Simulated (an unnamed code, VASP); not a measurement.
## Ni in VASP and in the unnamed code

```xyz
2
Lattice="2.3836 0.0000 0.0000 -1.1918 2.0642 0.0000 0.0000 0.0000 3.9195" Properties=species:S:1:pos:R:3 pbc="T T T"
Ni    0.0000    1.3761    0.9799
Ni    1.1918    0.6881    2.9396
```

Alike in both runs: task single point; functional LDA; k mesh 17 × 17 × 9; occupations fermi-dirac, width 0.1 eV; no spin polarisation.

|  | VASP | unnamed code |
| --- | --- | --- |
| version | VASP 6.6.1 | unnamed code |
| potentials or method | VASP PAW LDA potentials, release 64 (Ni), cutoff 520 eV | plane waves (420 eV) with PAW, scalar-relativistic |
| valence electrons in the cell | 20 | 36 |

The unnamed code gave:

- pressure (GPa): 11.4
- traceless stress, the component that is largest in VASP (GPa): 0.09

Question: What did VASP give for the same quantities?

Answer: Pressure (GPa): 11.1; traceless stress, the component that is largest in VASP (GPa): 0.02.

LDA's correlation is that of Perdew and Zunger in VASP and of Perdew and Wang (1992) in the unnamed code. VASP's potentials hold 20 valence electrons a cell and the unnamed code's 36, so a difference there can come from the potentials and not from the codes.

How long it took:

- unnamed code: 2.2 s of wall time on 2 threads of an Arm Neoverse V2.

Each run was timed once on a shared host, so it is rough. A run may also have computed things that aren't shown. The unnamed code was a development build. These times show the scale of the cost.
